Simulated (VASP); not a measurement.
GaSb:

```xyz
2
Lattice="0.0000 3.0659 3.0659 3.0659 0.0000 3.0659 3.0659 3.0659 0.0000" Properties=species:S:1:pos:R:3 pbc="T T T"
Ga    0.0000    0.0000    0.0000
Sb    1.5329    1.5329    1.5329
```

Base run:

* Program: VASP 6.6.1
* Functional: PBE
* Potentials or basis: VASP PAW PBE potentials, release 64 (Ga_d, Sb)
* Cutoff: 500 eV
* k mesh: 6 × 6 × 6
* Occupations: methfessel-paxton, width 0.5 eV
* Spin: no spin polarisation

Its results: band gap on the k mesh zero (filled and empty bands touch); pressure 2.1 GPa.

Problem. The run is repeated on the same cell with these changes: functional from PBE to PBEsol; occupations from methfessel-paxton, width 0.5 eV to fermi-dirac, width 0.02 eV. What comes out?

Solution. Band gap on the k mesh zero (filled and empty bands touch); pressure -0.3 GPa.

Caveats: semilocal functionals underestimate gaps, and a narrow one can read as zero; spin-orbit coupling is left out, which moves the levels of the heavy elements; the PAW data sets were made with another functional, which shifts forces and pressure a little (at least some runs).

Wall time of the runs with 2 atoms in the input: PBEsol single point, 11 s; PBE single point, 24 s. They ran on one MPI rank of Intel Xeon 8481C. Launch command: `mpirun -np 1 vasp_std > vasp.out`. The times give a sense of scale, and aren't a controlled comparison. The hosts were shared with other jobs, which can slow a run.
